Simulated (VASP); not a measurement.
**Ge: single point with PBEsol**

Crystal: Ge.

```xyz
4
Lattice="3.9976 0.0000 0.0000 -1.9988 3.4620 0.0000 0.0000 0.0000 6.5942" Properties=species:S:1:pos:R:3 pbc="T T T"
Ge    0.0000    2.3080   -0.0010
Ge    1.9988    1.1540    3.2961
Ge    0.0000    2.3080    2.4672
Ge    1.9988    1.1540    5.7643
```

This isn't the form of Ge at room conditions, which is diamond.

```json
{
  "Program": "VASP 6.6.1",
  "Task": "single point",
  "Functional": "PBEsol",
  "Potentials or basis": "VASP PAW PBE potentials, release 64 (Ge_d)",
  "Cutoff": "500 eV",
  "k mesh": "6 × 6 × 4",
  "Occupations": "gaussian, width 0.1 eV",
  "Spin": "no spin polarisation"
}
```

| Property | Result |
| --- | --- |
| Pressure | -0.1 GPa |
| Largest force | 0.004 eV/Å |
| Band gap on the k mesh | 0.09 eV (least direct gap 0.15 eV) |

Forces on the atoms (eV/Å):
```
Ge   0.000  0.000  0.004
Ge   0.000  0.000  0.004
Ge   0.000  0.000 -0.004
Ge   0.000  0.000 -0.004
```

Stress tensor (GPa, compression positive):
```
 0.13  0.00  0.00
 0.00  0.13  0.00
 0.00  0.00 -0.45
```

Levels at points of the mesh, in eV from the valence-band top:
| k point | band 24 | band 25 | band 26 | band 27 | band 28 | band 29 | band 30 | band 31 | band 32 | band 33 |
| --- | --- | --- | --- | --- | --- | --- | --- | --- | --- | --- |
| (0.00, 0.00, 0.00) | -1.46 | -1.46 | -0.12 | -0.12 | 0.00 | 0.15 | 0.15 | 2.27 | 2.27 | 2.76 |
| (0.50, 0.00, 0.00) | -6.73 | -4.58 | -3.05 | -2.81 | -1.42 | 0.49 | 1.64 | 3.52 | 3.71 | 4.34 |
| (0.00, 0.00, 0.50) | -4.79 | -0.83 | -0.83 | -0.83 | -0.83 | 0.66 | 0.66 | 3.37 | 3.37 | 3.37 |
| (0.50, 0.00, 0.50) | -7.86 | -2.53 | -2.53 | -2.39 | -2.39 | 0.50 | 0.50 | 2.08 | 2.08 | 6.12 |

It took 83 s on 1 thread of Intel Xeon 8481C (shared host), peak memory 0.21 GiB.

Caveat: the PAW data sets were made with another functional, which shifts forces and pressure a little. A k mesh can miss the band edges.
